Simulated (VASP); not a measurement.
# Mg13Zn11O24 (P1) in VASP: further runs, part 2 of 2

VASP 6.6.1. Earlier steps stand in the parts before.

## 3. Single point, PBEsol

The input, INCAR:

```
PREC     = Accurate       # precision mode
ENCUT    = 700            # plane-wave cutoff, eV
EDIFF    = 1E-6           # SCF threshold, eV
ISMEAR   = -1             # smearing method
SIGMA    = 0.05           # smearing width, eV
LREAL    = Auto         
LASPH    = T              # aspherical terms in the spheres
NELM     = 120            # most SCF steps
ALGO     = Normal         # electronic algorithm
ISIF     = 2              # what is computed and relaxed
LWAVE    = F              # write WAVECAR
LCHARG   = F              # write CHGCAR
GGA      = PS             # functional
ISYM     = -1           
NBANDS   = 356            # bands
GGA_COMPAT= F            
KPAR     = 1
```

The input, KPOINTS:

```
explicit points
1
Reciprocal
  0.25000000   0.25000000   0.25000000 1
```

The input, POSCAR:

```
Mg13Zn11O24
1.0
    9.7725289325      0.0000000000      0.0000000000
    0.0000000000     11.2896982331      0.0000000000
    0.0000000000      0.0000000000     10.2974717086
Zn Mg O
22 26 48
Direct
    0.1662530000      0.0824740000      0.2495280000
    0.0020520000      0.3330670000      0.2485620000
    0.3322620000      0.3327820000      0.7488720000
    0.0006250000      0.8345700000      0.2473850000
    0.9988410000      0.8338150000      0.7475770000
    0.8335080000      0.0858340000      0.2499640000
    0.6646860000      0.3326890000      0.2488490000
    0.4992460000      0.5844100000      0.7498600000
    0.3329120000      0.8316920000      0.2499660000
    0.8338280000      0.5841080000      0.2469480000
    0.8317180000      0.5834090000      0.7467980000
    0.0003700000      0.1668800000      0.4992540000
    0.3348500000      0.1684530000      0.4985440000
    0.3312530000      0.1649600000      0.9969510000
    0.1679350000      0.4161200000      0.5001790000
    0.9998880000      0.6662390000      0.4975130000
    0.0004310000      0.6682630000      0.9953970000
    0.6651780000      0.1678750000      0.5001290000
    0.4979710000      0.4181050000      0.4987720000
    0.1675470000      0.9146380000      0.4989340000
    0.6672050000      0.6673040000      0.9984260000
    0.4985260000      0.9162230000      0.9998990000
    0.1662990000      0.0844520000      0.7445380000
    0.9992130000      0.3343240000      0.7461290000
    0.4989180000      0.0840210000      0.2467420000
    0.4997640000      0.0831670000      0.7476060000
    0.3311170000      0.3321840000      0.2459970000
    0.1633020000      0.5833680000      0.2479910000
    0.1667830000      0.5846160000      0.7481120000
    0.8338670000      0.0826600000      0.7459280000
    0.6667610000      0.3350340000      0.7454790000
    0.5009000000      0.5806170000      0.2462550000
    0.3357090000      0.8335740000      0.7462690000
    0.6680690000      0.8329180000      0.2478150000
    0.6660260000      0.8320280000      0.7491440000
    0.0003870000      0.1674590000      0.9964160000
    0.1639760000      0.4164210000      0.9960990000
    0.6686130000      0.1670870000      0.9963560000
    0.5022300000      0.4144330000      0.9954380000
    0.3334560000      0.6642490000      0.4979560000
    0.3339910000      0.6688300000      0.9991720000
    0.1694310000      0.9176530000      0.9967810000
    0.8346780000      0.4176740000      0.4949990000
    0.8331140000      0.4171840000      0.9981290000
    0.6668880000      0.6658560000      0.4965960000
    0.5010500000      0.9177130000      0.4969360000
    0.8345250000      0.9156770000      0.4971370000
    0.8345610000      0.9175300000      0.9985900000
    0.0005910000      0.1666550000      0.1893710000
    0.9994600000      0.1676090000      0.6918630000
    0.3318930000      0.1658200000      0.1901150000
    0.3339040000      0.1669390000      0.6904030000
    0.1662400000      0.4176140000      0.1882070000
    0.1664780000      0.4177070000      0.6928400000
    0.9990360000      0.6681010000      0.1887130000
    0.9994290000      0.6669500000      0.6903130000
    0.6663830000      0.1666490000      0.1888580000
    0.6665430000      0.1672050000      0.6932090000
    0.4985140000      0.4147390000      0.1877620000
    0.4984320000      0.4175210000      0.6920080000
    0.3326210000      0.6648210000      0.1918270000
    0.3330660000      0.6671210000      0.6902440000
    0.1679030000      0.9164680000      0.1892330000
    0.1674490000      0.9165950000      0.6920650000
    0.8332230000      0.4160120000      0.1915180000
    0.8333690000      0.4172760000      0.6873950000
    0.6663550000      0.6664670000      0.1916550000
    0.6653070000      0.6664690000      0.6888790000
    0.5001570000      0.9162400000      0.1935000000
    0.5013880000      0.9172080000      0.6889550000
    0.8335330000      0.9184770000      0.1913390000
    0.8318640000      0.9160050000      0.6897360000
    0.1673090000      0.0826440000      0.4426700000
    0.1655390000      0.0831150000      0.9369650000
    0.0013720000      0.3329440000      0.4414890000
    0.9982890000      0.3337690000      0.9382690000
    0.5002280000      0.0840870000      0.4392870000
    0.5005810000      0.0832500000      0.9408770000
    0.3331160000      0.3338360000      0.4383360000
    0.3325660000      0.3331720000      0.9423050000
    0.1663910000      0.5823400000      0.4404840000
    0.1680850000      0.5839010000      0.9405230000
    0.0012180000      0.8329370000      0.4398170000
    0.0013340000      0.8350130000      0.9406410000
    0.8328020000      0.0837750000      0.4430420000
    0.8343220000      0.0830010000      0.9384290000
    0.6658940000      0.3343530000      0.4423000000
    0.6684480000      0.3332320000      0.9375690000
    0.5002110000      0.5832720000      0.4381370000
    0.4997900000      0.5828940000      0.9433920000
    0.3346290000      0.8318640000      0.4432340000
    0.3340650000      0.8334790000      0.9383540000
    0.8336950000      0.5837640000      0.4393700000
    0.8333710000      0.5839050000      0.9398800000
    0.6672160000      0.8330140000      0.4403390000
    0.6671840000      0.8342050000      0.9419130000
```

Potentials or basis: VASP PAW PBE potentials, release 64 (Zn, Mg, O).

On the command line:

```console
> cat potpaw_PBE.64/Zn/POTCAR potpaw_PBE.64/Mg/POTCAR potpaw_PBE.64/O/POTCAR > POTCAR
> mpirun -np 4 vasp_std > vasp.out
```

It took 6.2 min on 4 MPI ranks of Intel Xeon 6975P-C (Granite Rapids), shared host; peak memory 0.64 GiB.

The run converged. Its results:

- Free energy: -533.4620 eV
- Pressure: 0.1 GPa
- Largest force: 0.082 eV/Å
- Band gap on the k mesh: 2.76 eV

Forces on the atoms (eV/Å):
```
Zn   0.001 -0.002 -0.002
Zn  -0.002  0.003 -0.005
Zn  -0.002  0.001  0.002
Zn  -0.002 -0.001 -0.005
Zn   0.003  0.003 -0.003
Zn  -0.003 -0.007 -0.002
Zn  -0.001  0.003 -0.003
Zn  -0.003 -0.001  0.001
Zn  -0.001 -0.005  0.001
Zn  -0.003 -0.003 -0.002
Zn   0.004 -0.003 -0.001
Zn  -0.002  0.000  0.002
Zn  -0.005 -0.004 -0.003
Zn   0.002  0.000  0.004
Zn  -0.002  0.007 -0.002
Zn   0.002 -0.004 -0.001
Zn   0.005 -0.002  0.001
Zn   0.008 -0.002  0.002
Zn   0.005 -0.002 -0.002
Zn  -0.001  0.003  0.003
Zn  -0.004  0.002  0.005
Zn   0.004  0.006 -0.004
Mg   0.000 -0.001  0.005
Mg   0.000 -0.002  0.003
Mg   0.001 -0.001  0.001
Mg   0.001 -0.001  0.001
Mg   0.001  0.001  0.001
Mg   0.002  0.000 -0.001
Mg   0.000  0.000  0.000
Mg  -0.001 -0.001  0.004
Mg   0.001 -0.003  0.004
Mg  -0.001  0.001  0.001
Mg  -0.001  0.000  0.001
Mg   0.000 -0.001  0.002
Mg  -0.001  0.002 -0.002
Mg   0.000 -0.001 -0.002
Mg   0.001  0.001  0.001
Mg   0.001  0.001 -0.002
Mg   0.000 -0.001  0.001
Mg   0.001  0.003  0.002
Mg  -0.001 -0.002  0.000
Mg  -0.001  0.000 -0.001
Mg  -0.001 -0.001  0.002
Mg   0.000 -0.001 -0.001
Mg  -0.001  0.001  0.001
Mg   0.001 -0.002  0.001
Mg  -0.002  0.000  0.002
Mg   0.001  0.001  0.000
O    0.002  0.004 -0.063
O   -0.001  0.003  0.064
O    0.053  0.036  0.042
O    0.001 -0.061  0.046
O    0.056  0.032 -0.023
O   -0.056  0.032  0.047
O    0.052 -0.032  0.019
O    0.053 -0.028  0.025
O   -0.056 -0.028 -0.044
O    0.000  0.000  0.063
O   -0.058  0.028 -0.025
O    0.051 -0.034  0.025
O   -0.001 -0.060 -0.017
O   -0.055  0.035 -0.020
O    0.006  0.001 -0.064
O    0.054  0.028  0.048
O    0.001 -0.005 -0.056
O    0.000 -0.064 -0.023
O   -0.056  0.035  0.044
O   -0.003  0.069 -0.043
O    0.055  0.029  0.042
O    0.002  0.000 -0.002
O   -0.055 -0.030 -0.040
O   -0.058  0.029 -0.022
O    0.002 -0.001  0.005
O   -0.058 -0.030 -0.018
O   -0.054  0.030  0.020
O   -0.001  0.000  0.001
O    0.002 -0.063 -0.045
O    0.054  0.035 -0.045
O   -0.001  0.000 -0.066
O    0.000  0.059  0.041
O    0.053  0.032 -0.048
O    0.055 -0.030 -0.024
O   -0.053  0.031  0.020
O    0.001  0.062  0.037
O   -0.001 -0.061  0.020
O    0.001  0.002  0.000
O    0.055  0.029  0.019
O    0.003 -0.001  0.001
O    0.001  0.065 -0.022
O   -0.054 -0.032  0.042
O    0.058 -0.032  0.038
O   -0.054 -0.032 -0.023
O   -0.054 -0.031  0.041
O    0.001 -0.062  0.021
O    0.001 -0.001 -0.003
O    0.053  0.029 -0.044
```

Levels at points of the mesh, in eV from the valence-band top:
```tsv
k point	band 298	band 299	band 300	band 301	band 302	band 303	band 304	band 305	band 306	band 307
(0.25, 0.25, 0.25)	-0.21	-0.17	-0.09	-0.02	0.00	2.76	3.75	3.99	4.25	4.63
```

Caveat: the PAW data sets were made with another functional, which shifts forces and pressure a little; a shifted mesh leaves out Γ, where band edges can lie.

## 4. Single point, r2SCAN

POSCAR: that of step 3 with these lines changed.

```diff
@@ -2,5 +2,5 @@
 1.0
-    9.7725289325      0.0000000000      0.0000000000
-    0.0000000000     11.2896982331      0.0000000000
-    0.0000000000      0.0000000000     10.2974717086
+    9.7725290000      0.0000000000      0.0000000000
+    0.0000000000     11.2896980000      0.0000000000
+    0.0000000000      0.0000000000     10.2974720000
 Zn Mg O
```

The input, INCAR.step1:

```
PREC = Accurate
ENCUT = 520
ISMEAR = -1
SIGMA = 0.05
LREAL = Auto
LASPH = True
NELM = 60
NBANDS = 356
GGA = PE
ALGO = Normal
EDIFF = 1E-4
LWAVE = True
LCHARG = False
```

The input, INCAR.step2:

```
PREC = Accurate
ENCUT = 520
EDIFF = 1E-7
ISMEAR = -1
SIGMA = 0.05
LREAL = Auto
LASPH = True
NELM = 60
ALGO = Normal
ISIF = 2
LWAVE = False
LCHARG = False
METAGGA = R2SCAN
LMIXTAU = True
NBANDS = 356
ISTART = 1
```

The input, KPOINTS:

```
Automatic mesh
0
Gamma
  1 1 1
```

Potentials or basis: VASP PAW PBE potentials, release 64 (Zn, Mg, O).

On the command line:

```console
> cat potpaw_PBE.64/Zn/POTCAR potpaw_PBE.64/Mg/POTCAR potpaw_PBE.64/O/POTCAR > POTCAR
> cp INCAR.step1 INCAR
> mpirun -np 1 vasp_gam > vasp.out
> cp INCAR.step2 INCAR
> mpirun -np 1 vasp_gam > vasp.out
```

OUTCAR:

```text
PREC = Accurate
   ENCUT = 520
   EDIFF = 1E-7
   ISMEAR = -1
   LREAL = Auto
   LASPH = True
   NELM = 60
   ISIF = 2
   METAGGA = R2SCAN
   ISTART = 1

 ion  position               nearest neighbor table
   1  0.166  0.082  0.250-  51 1.97  63 1.97  49 1.98  73 1.99  42 3.20  36 3.22  27 3.25  25 3.25

   2  0.002  0.333  0.249-  53 1.97  49 1.98  65 1.99  75 1.99  43 3.17  37 3.19  36 3.20  44 3.21
                            27 3.22  28 3.24
   3  0.332  0.333  0.749-  52 1.97  54 1.97  60 1.97  80 1.99  39 3.17  37 3.17  23 3.24  24 3.25
                            26 3.26  31 3.27  29 3.27
   4  0.001  0.835  0.247-  63 1.97  71 1.97  55 1.97  83 1.98  48 3.17  47 3.18  42 3.20  34 3.25
                            28 3.25
   5  0.999  0.834  0.748-  72 1.97  56 1.97  64 1.98  84 1.99  47 3.18  48 3.19  42 3.20  30 3.24
                            35 3.25  29 3.26  23 3.27  33 3.29
   6  0.834  0.086  0.250-  49 1.97  57 1.97  71 1.98  85 1.99  47 3.19  38 3.20  48 3.21  36 3.21
                            25 3.27  34 3.28
   7  0.665  0.333  0.249-  59 1.97  57 1.97  65 1.99  87 1.99  43 3.18  39 3.19  38 3.20  44 3.21
[... 467 lines left out ...]
  band No.  band energies     occupation
      1     -17.3353      2.00000
      2     -17.1045      2.00000
      3     -17.0844      2.00000
      4     -17.0130      2.00000
      5     -16.9900      2.00000
      6     -16.9406      2.00000
[... 306 lines left out ...]
    313       7.2278      0.00000
    314       7.3246      0.00000
 [bands above 314 left out]

------------------------ aborting loop because EDIFF is reached ----------------------------------------

  FORCE on cell =-STRESS in cart. coord.  units (eV):
  Direction    XX          YY          ZZ          XY          YZ          ZX
  --------------------------------------------------------------------------------------
  -------------------------------------------------------------------------------------
  Total        1.4728092     -1.8811535     -2.1985513     -0.0787783      0.0309302     -0.1230708
  in kB        2.0770032     -2.6528635     -3.1004681     -0.1110958      0.0436188     -0.1735585
  external PRESSURE =      -1.2254428 kB  Pullay stress =       0.0000000 kB

 VOLUME and BASIS-vectors are now :
 -----------------------------------------------------------------------------
  energy-cutoff  :      520.00
  volume of cell :     1136.11
      direct lattice vectors                 reciprocal lattice vectors
     9.772529000  0.000000000  0.000000000     0.102327657  0.000000000  0.000000000
     0.000000000 11.289698000  0.000000000     0.000000000  0.088576329  0.000000000
     0.000000000  0.000000000 10.297472000     0.000000000  0.000000000  0.097111213

 POSITION                                       TOTAL-FORCE (eV/Angst)
 -----------------------------------------------------------------------------------
      1.62471      0.93111      2.56951         0.002308     -0.011232     -0.011535
      0.02005      3.76023      2.55956        -0.006927     -0.009820     -0.006164
      3.24704      3.75701      7.71149         0.015992      0.002188      0.006074
      0.00611      9.42204      2.54744         0.020291     -0.008406      0.021586
      9.76120      9.41352      7.69815        -0.018730     -0.010378      0.024402
      8.14548      0.96904      2.57400         0.021340     -0.015802     -0.010867
[... 88 lines left out ...]
      6.52039      9.40448      4.53438         0.011938      0.020821     -0.010371
      6.52007      9.41792      9.69932         0.135328      0.077709     -0.113648
 -----------------------------------------------------------------------------------
    total drift:                               -0.001213      0.010776     -0.105487

  FREE ENERGIE OF THE ION-ELECTRON SYSTEM (eV)
  ---------------------------------------------------
  free  energy   TOTEN  =      -813.4105158187 eV

  energy  without entropy=     -813.4105158186  energy(sigma->0) =     -813.41051582
```

OSZICAR.step1:

```text
N       E                     dE             d eps       ncg     rms          rms(c)
DAV:   1     0.108830062774E+05    0.10883E+05   -0.27905E+05   712   0.226E+03
DAV:   2     0.228529295445E+04   -0.85977E+04   -0.82983E+04   712   0.658E+02
DAV:   3    -0.260590139715E+03   -0.25459E+04   -0.23837E+04   772   0.297E+02
DAV:   4    -0.585502732480E+03   -0.32491E+03   -0.32101E+03   808   0.116E+02
DAV:   5    -0.596662299781E+03   -0.11160E+02   -0.11100E+02   784   0.224E+01    0.637E+01
DAV:   6    -0.494840894082E+03    0.10182E+03   -0.38588E+02  1064   0.880E+01    0.318E+01
DAV:   7    -0.502693202005E+03   -0.78523E+01   -0.10103E+02   760   0.203E+01    0.231E+01
DAV:   8    -0.505549560075E+03   -0.28564E+01   -0.47366E+01  1048   0.215E+01    0.131E+01
DAV:   9    -0.501368723937E+03    0.41808E+01   -0.16783E+01  1232   0.214E+01    0.294E+00
DAV:  10    -0.501588422654E+03   -0.21970E+00   -0.36917E+00   808   0.375E+00    0.950E-01
DAV:  11    -0.501622489142E+03   -0.34066E-01   -0.23239E-01  1104   0.188E+00    0.119E+00
DAV:  12    -0.501609520120E+03    0.12969E-01   -0.46143E-02   984   0.738E-01    0.836E-01
DAV:  13    -0.501604183529E+03    0.53366E-02   -0.51601E-02  1088   0.816E-01    0.356E-01
DAV:  14    -0.501604958698E+03   -0.77517E-03   -0.11755E-02   792   0.274E-01    0.202E-01
DAV:  15    -0.501604855731E+03    0.10297E-03   -0.29732E-03  1024   0.229E-01    0.109E-01
DAV:  16    -0.501604825417E+03    0.30314E-04   -0.13530E-03   896   0.160E-01    0.402E-02
DAV:  17    -0.501604859568E+03   -0.34151E-04   -0.20552E-04   488   0.864E-02
   1 F= -.50160486E+03 E0= -.50160486E+03  d E =-.710946E-08
```

Wall time 53 min (1 thread of Oxide Virtual Turin-like, shared host); peak memory 1.2 GiB.

What came out:

```yaml
Free_energy: -813.4105 eV
Pressure: -0.1 GPa
Largest_force: 0.211 eV/Å
Band_gap_on_the_k_mesh: 2.58 eV
```

Forces in eV/Å, atoms in the order of the input:
```
Zn   0.002 -0.011 -0.012
Zn  -0.007 -0.010 -0.006
Zn   0.016  0.002  0.006
Zn   0.020 -0.008  0.022
Zn  -0.019 -0.010  0.024
Zn   0.021 -0.016 -0.011
Zn   0.012  0.004 -0.009
Zn  -0.017 -0.046 -0.020
Zn   0.006  0.014 -0.020
Zn   0.019 -0.016  0.012
Zn   0.034 -0.008  0.034
Zn   0.010  0.014 -0.026
Zn  -0.020 -0.007 -0.026
Zn   0.015  0.010  0.027
Zn  -0.022  0.026 -0.040
Zn   0.001  0.014  0.043
Zn   0.009 -0.008  0.005
Zn   0.009  0.011 -0.026
Zn   0.012 -0.020 -0.007
Zn  -0.023  0.039 -0.026
Zn  -0.016  0.003  0.002
Zn   0.009  0.032 -0.016
Mg   0.001 -0.018  0.033
Mg  -0.008  0.009  0.020
Mg   0.009 -0.001  0.010
Mg   0.011  0.006  0.015
Mg   0.012  0.024 -0.002
Mg   0.030  0.003 -0.020
Mg  -0.002  0.007  0.004
Mg  -0.010  0.006  0.030
Mg   0.004 -0.005  0.018
Mg  -0.018  0.026  0.001
Mg  -0.021  0.012  0.005
Mg  -0.008  0.018  0.007
Mg   0.009  0.025 -0.026
Mg  -0.010 -0.025 -0.003
Mg   0.027  0.011  0.016
Mg  -0.011 -0.021 -0.003
Mg  -0.032  0.010  0.029
Mg   0.002  0.016 -0.010
Mg  -0.013 -0.051 -0.008
Mg  -0.033 -0.008 -0.003
Mg  -0.015 -0.022  0.023
Mg  -0.001 -0.006 -0.004
Mg  -0.010  0.005  0.001
Mg   0.001 -0.019 -0.006
Mg  -0.021  0.001  0.003
Mg  -0.003 -0.002 -0.007
O    0.001  0.012 -0.163
O    0.007 -0.013  0.132
O    0.144  0.076  0.120
O   -0.006 -0.174  0.110
O    0.122  0.064 -0.036
O   -0.141  0.078  0.085
O    0.146 -0.085  0.073
O    0.140 -0.092  0.066
O   -0.137 -0.089 -0.100
O   -0.004 -0.006  0.124
O   -0.117  0.064 -0.033
O    0.142 -0.087  0.044
O   -0.002 -0.150 -0.062
O   -0.135  0.060 -0.063
O    0.009  0.011 -0.169
O    0.132  0.073  0.083
O   -0.005  0.004 -0.168
O   -0.001 -0.171 -0.048
O   -0.139  0.076  0.090
O    0.005  0.170 -0.102
O    0.130  0.071  0.081
O   -0.005 -0.017  0.019
O   -0.143 -0.092 -0.112
O   -0.124  0.076 -0.061
O    0.002 -0.010 -0.004
O   -0.122 -0.069 -0.033
O   -0.141  0.097  0.048
O    0.007  0.016  0.021
O    0.001 -0.166 -0.115
O    0.130  0.080 -0.105
O   -0.001 -0.011 -0.162
O    0.005  0.161  0.082
O    0.138  0.085 -0.109
O    0.122 -0.064 -0.065
O   -0.146  0.090  0.066
O   -0.004  0.176  0.116
O    0.005 -0.167  0.041
O   -0.006  0.018  0.025
O    0.149  0.089  0.043
O   -0.013  0.022  0.026
O    0.002  0.162 -0.031
O   -0.123 -0.063  0.085
O    0.133 -0.073  0.087
O   -0.133 -0.083 -0.037
O   -0.141 -0.086  0.122
O    0.001 -0.174  0.060
O    0.012  0.021 -0.010
O    0.135  0.078 -0.114
```

Caveat: the k points lie up to 0.64 Å⁻¹ apart; the PAW data sets were made with another functional, which shifts forces and pressure a little. A k mesh can miss the band edges.

## 5. The runs side by side

```tsv
level	cell	k mesh	cutoff (eV)	gap on the mesh (eV)	pressure (GPa)	largest force (eV/Å)
PBEsol	a = 9.809, b = 11.326, c = 10.220 Å, 96 atoms, atomic positions A	1 × 1 × 1, shifted	700	2.74	0.4	1.26
PBEsol	a = 9.773, b = 11.290, c = 10.297 Å, 96 atoms, atomic positions B	1 × 1 × 1, shifted	700	2.76	0.1	0.08
r2SCAN	a = 9.773, b = 11.290, c = 10.297 Å, 96 atoms, atomic positions B	1 × 1 × 1	520	2.58	-0.1	0.21
```

Alike in all rows: task single point; potentials or basis VASP PAW PBE potentials, release 64 (Zn, Mg, O); no spin polarisation; smearing fermi-dirac 0.05 eV.

Caveats: some runs use coarse meshes; the PAW data sets were made with another functional, which shifts forces and pressure a little; a shifted mesh leaves out Γ, where band edges can lie (at least some runs).

Total energies depend on the potentials used, so only differences within one code and one set of settings carry meaning.
